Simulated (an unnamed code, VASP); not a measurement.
C13O: VASP beside the unnamed code

The input INCAR:

```
PREC = Accurate
ENCUT = 520
EDIFF = 1E-6
ISMEAR = 0
SIGMA = 0.1
LREAL = F
LASPH = T
NELM = 80
ALGO = Normal
ISIF = 2
LWAVE = F
LCHARG = F
LDIPOL = T
IDIPOL = 3
DIPOL = 0.5 0.5 0.314
GGA = PE
NBANDS = 42
```

KPOINTS

```
regular mesh
0
Gamma
  6 3 1
```

POSCAR

```
C13O
1.0
    4.9326910638      0.0000000000      0.0000000000
    0.0000000000      8.5222964206      0.0000000000
    0.0000000000      0.0000000000     22.9416054000
C O
13 1
Direct
    0.0000000000      0.0000000000      0.1743557144
    0.5000000000      0.0000000000      0.1743557144
    0.2500000000      0.0000000000      0.2053898385
    0.7500000000      0.0000000000      0.2053898385
    0.2500000000      0.0000000000      0.2674580867
    0.7500000000      0.0000000000      0.2674580867
    0.0000000000      0.0000000000      0.2977124358
    0.5000000000      0.0000000000      0.2977124358
    0.0000000000      0.0000000000      0.3626190224
    0.5000000000      0.0000000000      0.3626190224
    0.2500000000      0.0000000000      0.3897549994
    0.7500000000      0.0000000000      0.3897549994
    0.1250000000      0.9091207391      0.5030862138
    0.1250000000      1.0908792609      0.5030862138
```

Input for the unnamed code:

```yaml
crystal:
  lattice:
    - [4.9326910638, 0.0, 0.0]
    - [0.0, 8.5222964206, 0.0]
    - [0.0, 0.0, 22.9416054]
  atoms:
    - { symbol: C, position: [0.0, 0.0, 0.1743557144] }
    - { symbol: C, position: [0.5, 0.0, 0.1743557144] }
    - { symbol: C, position: [0.25, 0.0, 0.2053898385] }
    - { symbol: C, position: [0.75, 0.0, 0.2053898385] }
    - { symbol: C, position: [0.25, 0.0, 0.2674580867] }
    - { symbol: C, position: [0.75, 0.0, 0.2674580867] }
    - { symbol: C, position: [0.0, 0.0, 0.2977124358] }
    - { symbol: C, position: [0.5, 0.0, 0.2977124358] }
    - { symbol: C, position: [0.0, 0.0, 0.3626190224] }
    - { symbol: C, position: [0.5, 0.0, 0.3626190224] }
    - { symbol: C, position: [0.25, 0.0, 0.3897549994] }
    - { symbol: C, position: [0.75, 0.0, 0.3897549994] }
    - { symbol: C, position: [0.125, 0.9091207391, 0.5030862138] }
    - { symbol: O, position: [0.125, 1.0908792609, 0.5030862138] }
basis:
  ecutwfc: 420
kpoints:
  mp_grid: { grid: [6, 3, 1] }
hamiltonian:
  xc: pbe
  pseudopotentials: { kind: paw, paw: { folder: soft_1 } }
scf:
  occupations: { method: gaussian, width: 0.1 }
output:
  forces: true
  eigenvalues: true
efield:
  axis: 3
  dipole_correction: true
  ramp_width: 0.04
```

Alike in both runs: task single point; functional PBE; k mesh 6 × 3 × 1; occupations gaussian, width 0.1 eV; no spin polarisation.

|  | VASP | unnamed code |
| --- | --- | --- |
| version | VASP 6.6.1 | unnamed code |
| potentials or method | VASP PAW PBE potentials, release 64 (C, O) | scalar-relativistic, plane waves, PAW |
| plane-wave cutoff (eV) | 520 | 420 |
| valence electrons in the cell | 58 | 58 |

The unnamed code gave:

| Property | Result |
| --- | --- |
| gap on the k mesh at the Fermi level (eV) | 0.07 |
| least direct gap on the mesh (eV) | 0.07 |
| rms of the force components (eV/Å) | 2.688 |

**Question.** What did VASP give for the same quantities?

**Answer.** gap on the k mesh at the Fermi level (eV): 0.07; least direct gap on the mesh (eV): 0.07; rms of the force components (eV/Å): 2.660.

Atom by atom the forces differ by 0.030 eV/Å (rms over components).

How long it took:

|  | VASP | unnamed code |
| --- | --- | --- |
| wall time | not given | 19 s |
| run on | 1 core | 1 thread |
| processor | Intel Xeon Platinum 8488C (Sapphire Rapids) | AMD EPYC 9R45 (Zen 5) |
| launch command | `mpirun -np 1 vasp_std > vasp.out` | `dft run input.yaml --threads 1 --pin off --max-ram 3072MiB --backend cpu --events-out ev --progress --plain --runs-dir out` |

Each time is that of a single run on a host shared with other jobs, which can slow it. A run may also have computed things that aren't shown. The unnamed code was a development build.
